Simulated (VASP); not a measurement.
NiF:

```
CELL_PARAMETERS angstrom
2.71003 0.00000 0.00000
-1.35501 2.34695 0.00000
0.00000 0.00000 4.00053
ATOMIC_POSITIONS crystal
Ni 0.00000 0.00000 0.00000
F 0.00000 0.00000 0.50000
```

The cell was generated, and may not be a known phase.

- Program: VASP 6.6.1
- Task: relaxation of cell and atoms
- Functional: PBE
- Potentials or basis: VASP PAW PBE potentials, release 64 (Ni, F)
- Cutoff: 600 eV
- k mesh: 6 × 6 × 4
- Occupations: gaussian, width 0.1 eV
- Spin: collinear spin, ferromagnetic start
- Starting moments: [2.0, 0.0] μB

At the start: pressure -13.2 GPa; volume 12.72 Å³/atom.

Task: Where does the relaxation end?

Result: Over 10 steps the energy falls by 150.4 meV/atom and the volume is 11.18 Å³/atom (-12.2 %); space group P6/mmm (No. 191, to 0.1 Å) before and after; moment 0.25 μB per cell.

Step by step:
| step | energy change (eV) | largest force (eV/Å) | pressure (GPa) | volume (Å³) |
| --- | --- | --- | --- | --- |
| 1 | 0.0000 | 0.0000 | -13.18 | 25.44 |
| 2 | -0.0725 | 0.0000 | 18.61 | 21.62 |
| 3 | -0.2937 | 0.0000 | -2.87 | 23.20 |
| 4 | -0.2953 | 0.0000 | -1.85 | 23.09 |
| 5 | -0.2953 | 0.0000 | -1.36 | 23.04 |
| 6 | -0.2992 | 0.0000 | -0.47 | 22.68 |
| 7 | -0.3006 | 0.0000 | 0.36 | 22.38 |
| 8 | -0.3006 | 0.0000 | 0.49 | 22.32 |
| 9 | -0.3002 | 0.0000 | -0.89 | 22.40 |
| 10 | -0.3009 | 0.0000 | -0.01 | 22.35 |

Final structure:
```cif
data_structure
_symmetry_space_group_name_H-M 'P 1'
_symmetry_Int_Tables_number 1
_cell_length_a 2.6596
_cell_length_b 2.6596
_cell_length_c 3.6485
_cell_angle_alpha 90.000
_cell_angle_beta 90.000
_cell_angle_gamma 120.000
_cell_volume 22.35
loop_
_atom_site_label
_atom_site_type_symbol
_atom_site_fract_x
_atom_site_fract_y
_atom_site_fract_z
_atom_site_occupancy
Ni1 Ni 0.00000 0.00000 0.00000 1
F1 F 0.00000 0.00000 0.50000 1
```

Caveat: the k points lie up to 0.45 Å⁻¹ apart in the final cell.

Cost: the PBE cell relaxation behind this (2 atoms in its input) needed 5.3 min of wall time on one MPI rank of Intel Xeon 8481C. The command was `mpirun -np 1 vasp_std > vasp.out`. The host was shared, so the time is rough.
